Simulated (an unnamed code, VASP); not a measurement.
Zn: VASP beside the unnamed code

```
Zn
1.0
     2.57489    0.00000    0.00000
     0.00000    4.71123    0.00000
     0.00000    0.00000   21.20320
Zn
6
Cartesian
  1.9312 3.5334 8.2447
  0.6437 1.1778 8.2437
  0.6437 3.5334 10.6021
  1.9312 1.1778 10.6011
  1.9312 3.5334 12.9595
  0.6437 1.1778 12.9585
```

Alike in both runs: functional LDA; k mesh 14 × 8 × 1; occupations fermi-dirac, width 0.08 eV; no spin polarisation.

The unnamed code relaxed the structure, and its values are those at the end. VASP's run is a single point on that final structure, the one shown.

```csv
,VASP,unnamed code
version,VASP 6.6.1,unnamed code
potentials or method,"VASP PAW LDA potentials, release 64 (Zn), cutoff 520 eV","all-electron LAPW, scalar-relativistic"
```

|  | VASP | unnamed code | unnamed code less VASP |
| --- | --- | --- | --- |
| rms of the force components (eV/Å) | 0.008 | 0.001 | -0.0071 |

LDA's correlation is that of Perdew and Zunger in VASP and of Perdew and Wang (1992) in the unnamed code. The unnamed code ran all-electron here, and VASP with PAW potentials.

Cost of the runs:

|  | VASP | unnamed code |
| --- | --- | --- |
| wall time | not given | 228 s |
| run on | 1 core | 2 threads |
| processor | Intel Xeon 6975P-C (Granite Rapids) | Intel Xeon Platinum 8375C (Ice Lake) |
| launch command | `mpirun -np 1 vasp_std > vasp.out` | `dft run input.yaml --threads 2 --pin off --max-ram 4096MiB --backend cpu --events-out ev --progress --plain --runs-dir out` |

Each run was timed once on a shared host, so it is rough. The unnamed code's time covers its whole relaxation, of 2 steps. The unnamed code was a development build.
